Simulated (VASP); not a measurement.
A run of VASP 6.6.1 is set up as follows.

INCAR

```
PREC = Accurate ; ENCUT = 520
EDIFF = 1E-6 ; ISMEAR = 0
SIGMA = 0.1 ; LREAL = False
LASPH = True ; NELM = 100
ALGO = Normal ; ISIF = 2
LWAVE = False ; LCHARG = False
GGA = PE ; NBANDS = 46
```

KPOINTS

```
Automatic mesh
0
Gamma
  4 4 4
```

The input POSCAR:

```
Zn4Se3S
1.0
   -2.7535024500      2.7535024500      5.5070048900
    2.7535024500     -2.7535024500      5.5070048900
    2.7535024500      2.7535024500     -5.5070048900
Zn Se S
4 3 1
Direct
    0.8750000000      0.3750000000      0.0000000000
    0.3750000000      0.8750000000      0.0000000000
    0.1250000000      0.1250000000      0.5000000000
    0.6250000000      0.6250000000      0.5000000000
    0.7500000000      0.2500000000      0.5000000000
    0.2500000000      0.7500000000      0.5000000000
    0.0000000000      0.0000000000      0.0000000000
    0.5000000000      0.5000000000      0.0000000000
```

Potentials or basis: VASP PAW PBE potentials, release 64 (Zn, Se, S).

Run with:

```bash
$ cat potpaw_PBE.64/Zn/POTCAR potpaw_PBE.64/Se/POTCAR potpaw_PBE.64/S/POTCAR > POTCAR
$ mpirun -np 1 vasp_std > vasp.out
```

Predict the pressure.

6.4 GPa.

Predict the largest force.

0.691 eV/Å.

Predict the band gap on the k mesh.

1.71 eV.

Forces on the atoms (eV/Å):
```
Zn   0.404 -0.404 -0.389
Zn  -0.404  0.404 -0.389
Zn   0.404  0.404  0.389
Zn  -0.404 -0.404  0.389
Se   0.000  0.000  0.000
Se   0.000  0.000  0.000
Se   0.000  0.000  0.000
S    0.000  0.000  0.000
```

Caveat: the cell stands under pressure.

The PBE single point behind this (8 atoms in its input) took 84 s on one MPI rank of Intel Xeon 6975P-C (Granite Rapids). The host was shared with other jobs.
